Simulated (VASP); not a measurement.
# CaB6: relaxation of cell and atoms with PBE

The system is CaB6.

```
Ca B
1.0
     4.18627    0.00000    0.00000
     0.00000    4.18627    0.00000
     0.00000    0.00000    4.18627
Ca B
1 6
Direct
  0.00000 0.00000 0.00000
  0.21170 0.50000 0.50000
  0.78830 0.50000 0.50000
  0.50000 0.50000 0.21170
  0.50000 0.50000 0.78830
  0.50000 0.21170 0.50000
  0.50000 0.78830 0.50000
```

- Program: VASP 6.6.1
- Task: relaxation of cell and atoms
- Functional: PBE
- Potentials or basis: VASP PAW PBE potentials, release 64 (Ca_sv, B)
- Cutoff: 600 eV
- k mesh: 6 × 6 × 6
- Occupations: gaussian, width 0.05 eV
- Spin: no spin polarisation
- Dipole correction: no
- Further INCAR settings: ALGO = Normal; EDIFF = 1e-07; IBRION = 2; EDIFFG = -0.01; NSW = 80; ISIF = 3

| Property | Result |
| --- | --- |
| Relaxed volume | 10.20 Å³/atom |
| Relaxed cell | a = 4.148 Å, b = 4.148 Å, c = 4.148 Å, α = 90.00°, β = 90.00°, γ = 90.00° |
| Space group after relaxing (to 0.1 Å) | Pm-3m (No. 221) |
| Energy gained by relaxing | 42.8 meV/atom |
| Ionic steps | 7 |
| Pressure after relaxing | 0.0 GPa |
| Band gap on the k mesh | 0.11 eV (least direct gap 0.15 eV) |

The path:
| step | energy change (eV) | largest force (eV/Å) | pressure (GPa) | volume (Å³) |
| --- | --- | --- | --- | --- |
| 1 | 0.0000 | 2.3375 | 0.07 | 73.36 |
| 2 | 0.6858 | 4.5158 | -4.39 | 73.41 |
| 3 | -0.2741 | 0.0157 | -3.98 | 73.38 |
| 4 | -0.2981 | 0.1222 | 0.66 | 71.00 |
| 5 | -0.2991 | 0.0999 | -0.17 | 71.40 |
| 6 | -0.2982 | 0.1691 | 0.29 | 71.31 |
| 7 | -0.2996 | 0.0002 | 0.00 | 71.37 |

Final structure:
```yaml
crystal:
  lattice:
    - [4.14793, 0.00000, 0.00000]
    - [0.00000, 4.14793, 0.00000]
    - [0.00000, 0.00000, 4.14793]
  atoms:
    - { symbol: Ca, position: [0.00000, 0.00000, 0.00000] }
    - { symbol: B, position: [0.20160, 0.50000, 0.50000] }
    - { symbol: B, position: [0.79840, 0.50000, 0.50000] }
    - { symbol: B, position: [0.50000, 0.50000, 0.20160] }
    - { symbol: B, position: [0.50000, 0.50000, 0.79840] }
    - { symbol: B, position: [0.50000, 0.20160, 0.50000] }
    - { symbol: B, position: [0.50000, 0.79840, 0.50000] }
```

Levels at points of the mesh, in eV from the valence-band top:
| k point | band 12 | band 13 | band 14 | band 15 | band 16 | band 17 |
| --- | --- | --- | --- | --- | --- | --- |
| (0.00, 0.00, 0.00) | -0.28 | -0.28 | -0.28 | 2.86 | 2.86 | 2.86 |
| (0.50, 0.00, 0.00) | -2.34 | -1.74 | -0.04 | 0.11 | 3.24 | 3.24 |
| (0.50, 0.50, 0.00) | -2.65 | -1.44 | -1.44 | 3.11 | 3.11 | 4.10 |
| (0.50, 0.50, 0.50) | -1.05 | -1.05 | -1.05 | 4.29 | 4.78 | 4.78 |

It took 2.8 min on 1 thread of Intel Xeon 8481C, with other jobs on the host, peak memory 0.23 GiB.

A k mesh can miss the band edges.
